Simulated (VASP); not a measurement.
# LaTeBr in VASP: relaxation of the atoms with PBE+D3(BJ)

Aim: the relaxation of the atoms of LaTeBr with PBE+D3(BJ).

All numbers are computed with VASP 6.6.1; they aren't measurements. Logs are shortened: lines on timing, memory, paths and dates and some standing lists are left out, and cuts for length are marked.

## Step 1: The cell of the first run

The cell holds a slab with vacuum, 3 atoms: a = 4.500 Å, b = 4.500 Å, c = 32.000 Å, α = 90.00°, β = 90.00°, γ = 120.00°.

## Step 2: Relaxation of the atoms, PBE+D3(BJ) (biaxial strain +0.040)

File INCAR:

```
  PREC = Accurate
  ENCUT = 450
  EDIFF = 1E-7
  ISMEAR = 0
  SIGMA = 0.02
  LREAL = False
  LASPH = True
  NELM = 200
  ALGO = Normal
  ISIF = 2
  LWAVE = False
  LCHARG = False
  LDIPOL = True
  IDIPOL = 3
  DIPOL = 0.5 0.5 0.500
  GGA = PE
  IVDW = 12
  IBRION = 2
  NSW = 60
  EDIFFG = -0.01
  GGA_COMPAT = False
  NELMIN = 4
  LMAXMIX = 6
  NELMDL = -8
```

File KPOINTS:

```
regular mesh
0
Gamma
  9 9 1
```

File POSCAR:

```
LaTeBr
1.0
    4.4998305422      0.0000000000      0.0000000000
   -2.2499152711      3.8969675623      0.0000000000
    0.0000000000      0.0000000000     32.0000000000
La Te Br
1 1 1
Direct
    0.0000000000      0.0000000000      0.5011543538
    0.3333333333      0.6666666667      0.5588053131
    0.3333333333      0.6666666667      0.4400403331
```

Potentials or basis: VASP PAW PBE potentials, release 64 (La, Te, Br).

On the command line:

```
> cat potpaw_PBE.64/La/POTCAR potpaw_PBE.64/Te/POTCAR potpaw_PBE.64/Br/POTCAR > POTCAR
> mpirun -np 1 vasp_std > vasp.out
```

OUTCAR:

```text
PREC = Accurate
   ENCUT = 450
   EDIFF = 1E-7
   ISMEAR = 0
   LREAL = False
   LASPH = True
   NELM = 200
   ISIF = 2
   GGA = PE
   IVDW = 12
   IBRION = 2
   NSW = 60
   EDIFFG = -0.01
   NELMIN = 4
   NELMDL = -8
 IVDW          = 12

 ion  position               nearest neighbor table
   1  0.000  0.000  0.501-   2 3.19   2 3.19   2 3.19
   2  0.333  0.667  0.559-   1 3.19   1 3.19   1 3.19
   3  0.333  0.667  0.440-

  LATTYP: Found a hexagonal cell.
 ALAT       =     4.4998305422
 C/A-ratio  =     7.1113789064

  Lattice vectors:

 A1 = (   4.4998305422,   0.0000000000,   0.0000000000)
 A2 = (  -2.2499152711,   3.8969675623,   0.0000000000)
 A3 = (   0.0000000000,   0.0000000000,  32.0000000000)

Analysis of symmetry for initial positions (statically):
=====================================================================
 Subroutine PRICEL returns:
 Original cell was already a primitive cell.

 Routine SETGRP: Setting up the symmetry group for a
 hexagonal supercell.

 Subroutine GETGRP returns: Found  6 space group operations
 (whereof  6 operations were pure point group operations)
 out of a pool of 24 trial point group operations.

The static configuration has the point symmetry C_3v.

Analysis of symmetry for dynamics (positions and initial velocities):
=====================================================================
 Subroutine PRICEL returns:
 Original cell was already a primitive cell.

 Routine SETGRP: Setting up the symmetry group for a
 hexagonal supercell.

 Subroutine GETGRP returns: Found  6 space group operations
 (whereof  6 operations were pure point group operations)
 out of a pool of 24 trial point group operations.

The dynamic configuration has the point symmetry C_3v.

 Subroutine INISYM returns: Found  6 space group operations
 (whereof  6 operations are pure point group operations),
 and found     1 'primitive' translations

----------------------------------------------------------------------------------------

                                     Primitive cell

  volume of cell :     561.1422

  direct lattice vectors                    reciprocal lattice vectors
     4.499830542  0.000000000  0.000000000     0.222230591  0.128304891  0.000000000
    -2.249915271  3.896967562  0.000000000     0.000000000  0.256609783  0.000000000
     0.000000000  0.000000000 32.000000000     0.000000000  0.000000000  0.031250000

  length of vectors
     4.499830542  4.499830542 32.000000000     0.256609783  0.256609783  0.031250000

  position of ions in fractional coordinates (direct lattice)
     0.000000000  0.000000000  0.501154354
     0.333333333  0.666666667  0.558805313
     0.333333333  0.666666667  0.440040333

  ion indices of the primitive-cell ions
   primitive index   ion index
                 1           1
                 2           2
                 3           3

----------------------------------------------------------------------------------------

 KPOINTS: regular mesh

Automatic generation of k-mesh.
 Grid dimensions read from file:
 generate k-points for:    9    9    1

 Generating k-lattice:

  Cartesian coordinates                     Fractional coordinates (reciprocal lattice)
     0.024692288  0.014256099  0.000000000     0.111111111  0.000000000  0.000000000
     0.000000000  0.028512198  0.000000000     0.000000000  0.111111111  0.000000000
     0.000000000  0.000000000  0.031250000     0.000000000  0.000000000  1.000000000

  Length of vectors
     0.028512198  0.028512198  0.031250000

  Shift w.r.t. Gamma in fractional coordinates (k-lattice)
     0.000000000  0.000000000  0.000000000

 Subroutine IBZKPT returns following result:
 ===========================================

 Found     12 irreducible k-points:

 Following reciprocal coordinates:
            Coordinates               Weight
  0.000000  0.000000  0.000000      1.000000
  0.111111 -0.000000  0.000000      6.000000
  0.222222 -0.000000  0.000000      6.000000
  0.333333 -0.000000  0.000000      6.000000
  0.444444 -0.000000  0.000000      6.000000
  0.111111  0.111111  0.000000      6.000000
  0.222222  0.111111  0.000000     12.000000
  0.333333  0.111111  0.000000     12.000000
  0.444444  0.111111  0.000000      6.000000
  0.222222  0.222222  0.000000      6.000000
  0.333333  0.222222  0.000000     12.000000
  0.333333  0.333333  0.000000      2.000000
   k-points           NKPTS =     12   k-points in BZ     NKDIM =     12   number of bands    NBANDS=     16
   number of dos      NEDOS =    301   number of ions     NIONS =      3
   total plane-waves  NPLWV = 229376
   dimension x,y,z NGX =    32 NGY =   32 NGZ =  224
   dimension x,y,z NGXF=    64 NGYF=   64 NGZF=  448
   ions per type =               1   1   1
   NGX,Y,Z   is equivalent  to a cutoff of  11.82, 11.82, 11.64 a.u.
   NGXF,Y,Z  is equivalent  to a cutoff of  23.64, 23.64, 23.27 a.u.
 SYSTEM =  unknown system
   PREC   = accura    normal or accurate (medium, high low for compatibility)
   ISTART =      0    job   : 0-new  1-cont  2-samecut
   ICHARG =      2    charge: 1-file 2-atom 10-const
   ISPIN  =      1    spin polarized calculation?
   LNONCOLLINEAR =      F non collinear calculations
   LSORBIT =      F    spin-orbit coupling
   LASPH  =      T    aspherical Exc in radial PAW
   ENCUT  =  450.0 eV  33.07 Ry    5.75 a.u.   7.78  7.78 55.35*2*pi/ulx,y,z
   NELM   =    200;   NELMIN=  4; NELMDL= -8     # of ELM steps
   EDIFF  = 0.1E-06   stopping-criterion for ELM
   LREAL  =      F    real-space projection
   EDIFFG = -.1E-01   stopping-criterion for IOM
   NSW    =     60    number of steps for IOM
   IBRION =      2    ionic relax: 0-MD 1-quasi-New 2-CG
   NFREE  =      1    steps in history (QN), initial steepest desc. (CG)
   ISIF   =      2    stress and relaxation
   ISYM   =      2    0-nonsym 1-usesym 2-fastsym
   POTIM  = 0.5000    time-step for ionic-motion
   TEBEG  =    0.0;   TEEND  =   0.0 temperature during run
   PSTRESS=    0.0 pullay stress
   NELECT =      24.0000    total number of electrons
   NUPDOWN=      -1.0000    fix difference up-down
   EMIN   =  10.00;   EMAX   =-10.00  energy-range for DOS
   EFERMI =   0.00;   METHOD = LEGACY
   ISMEAR =     0;   SIGMA  =   0.02  broadening in eV -4-tet -1-fermi 0-gaus
   EFERMI_NEDOS =   21; number of points for ismear=-14 and -15
   IALGO  =     38    algorithm
   IMIX   =      4    mixing-type and parameters
     AMIX     =   0.40;   BMIX     =  1.00
     AMIX_MAG =   1.60;   BMIX_MAG =  1.00
  volume/ion in A,a.u.               =     187.05      1262.26
  Fermi-wavevector in a.u.,A,eV,Ry     =   0.572516  1.081898  4.459643  0.327775
  Thomas-Fermi vector in A             =   1.613421
   LORBIT       =      0    0 simple, 1 ext, 2 COOP (PROOUT), +10 PAW based schemes
   GGA     = PE    functional components
   LHFCALC =     F    Hartree Fock is set to
   AEXX    =    0.0000 exact exchange contribution
   IVDW    =    12    specifies the selected vdW correction
   LEPSILON=     F    determine dielectric tensor
   LRPA    =     F    only Hartree local field effects (RPA)
 conjugate gradient relaxation of ions
 non-spin polarized calculation
 Gauss-broadening in eV      SIGMA  =   0.02
  energy-cutoff  :      450.00
  volume of cell :      561.14
 maximum number of plane-waves:     12195
 NGX is ok and might be reduce to    32
   NGX = 15   NGY = 15   NGZ =111

 dipolmoment           0.000000      0.000000     -0.000022 electrons x Angstroem

--------------------------------------- Ionic step        1  -------------------------------------------

 number of electron      23.9999998 magnetization

 Free energy of the ion-electron system (eV)
  ---------------------------------------------------
  ext. energy  EPLUGINS =         0.00000000
  ---------------------------------------------------
  free energy    TOTEN  =       -14.27407691 eV

  energy without entropy =      -14.27407691  energy(sigma->0) =      -14.27407691

------------------------ aborting loop because EDIFF is reached ----------------------------------------

 Edisp (eV)   -0.60475

 E8    (eV) :    -0.3079

  FORCE on cell =-STRESS in cart. coord.  units (eV):
  Direction    XX          YY          ZZ          XY          YZ          ZX
  --------------------------------------------------------------------------------------
  -------------------------------------------------------------------------------------
  Total      -2.19984    -2.19984    -1.24318     0.00000     0.00000     0.00000
  in kB      -6.28101    -6.28101    -3.54953     0.00000     0.00000     0.00000
  external pressure =       -5.37 kB  Pullay stress =        0.00 kB
[... 145 lines left out ...]
  energy  without entropy=      -14.8978087812  energy(sigma->0) =      -14.89780878

--------------------------------------- Ionic step        5  -------------------------------------------

 number of electron      23.9999999 magnetization

 dipolmoment           0.000000      0.000000      0.065632 electrons x Angstroem

 Free energy of the ion-electron system (eV)
  ---------------------------------------------------
  ext. energy  EPLUGINS =         0.00000000
  ---------------------------------------------------
  free energy    TOTEN  =       -14.28818741 eV

  energy without entropy =      -14.28818741  energy(sigma->0) =      -14.28818741

 E-fermi :  -4.1660     XC(G=0):  -2.0253

 val. band max:       -4.2517660029   @ k =   0.2222   0.2222   0.0000
 cond. band min:      -2.3451346606   @ k =   0.2222   0.2222   0.0000
 fundamental gap:      1.9066313423
 Fermi energy:        -4.1659965888

 k-point     1 :       0.0000    0.0000    0.0000
  band No.  band energies     occupation
      1     -36.4510      2.00000
      2     -20.3193      2.00000
      3     -20.0611      2.00000
      4     -20.0611      2.00000
      5     -18.4180      2.00000
      6     -13.1620      2.00000
[... 8 lines left out ...]
     15      -1.6671      0.00000
     16      -1.5954      0.00000
[... 194 lines left out ...]
      2     -20.4051      2.00000
      3     -20.2106      2.00000
      4     -20.1161      2.00000
      5     -18.3468      2.00000
      6     -12.8823      2.00000
[... 8 lines left out ...]
     15      -1.7133      0.00000
     16      -1.6407      0.00000

------------------------ aborting loop because EDIFF is reached ----------------------------------------

 vacuum level on the upper side and lower side of the slab       (xc-potential included)         0.245        -0.419

 Edisp (eV)   -0.61056

 E8    (eV) :    -0.3108

  FORCE on cell =-STRESS in cart. coord.  units (eV):
  Direction    XX          YY          ZZ          XY          YZ          ZX
  --------------------------------------------------------------------------------------
  -------------------------------------------------------------------------------------
  Total      -1.73444    -1.73444    -0.02260    -0.00000     0.00000     0.00000
  in kB      -4.95218    -4.95218    -0.06453    -0.00000     0.00000     0.00000
  external pressure =       -3.32 kB  Pullay stress =        0.00 kB
[... 18 lines left out ...]
  FREE ENERGIE OF THE ION-ELECTRON SYSTEM (eV)
  ---------------------------------------------------
  free  energy   TOTEN  =       -14.8987480308 eV

  energy  without entropy=      -14.8987480308  energy(sigma->0) =      -14.89874803

 reached required accuracy - stopping structural energy minimisation

 vacuum level on the upper side and lower side of the slab         2.188         1.514
```

Wall time 27 min (1 thread of Intel Xeon 8259CL, shared host); peak memory 0.62 GiB.

Results:

* Free energy: -14.8987 eV
* Energy gained by relaxing: 6.6 meV/atom
* Ionic steps: 5
* Largest force after relaxing: 0.005 eV/Å
* Band gap on the k mesh: 1.91 eV
* Dispersion energy per atom: -0.204 eV

Forces on the atoms (eV/Å):
```
La   0.000  0.000  0.005
Te   0.000  0.000 -0.004
Br   0.000  0.000 -0.001
```

The path:
```csv
step,energy change (eV),largest force (eV/Å),pressure (GPa)
1,0.0000,0.4593,-0.54
2,-0.0119,0.2591,-0.46
3,-0.0170,0.1545,-0.38
4,-0.0190,0.0881,-0.36
5,-0.0199,0.0051,-0.33
```

Final structure:
```
La Te Br
1.0
     4.49983    0.00000    0.00000
    -2.24992    3.89697    0.00000
     0.00000    0.00000   32.00000
La Te Br
1 1 1
Direct
  0.00000 0.00000 0.50158
  0.33333 0.66667 0.55699
  0.33333 0.66667 0.44143
```

Caveat: the cell differs from its parent crystal (biaxial strain +0.040); spin-orbit coupling is left out, which moves the levels of the heavy elements.
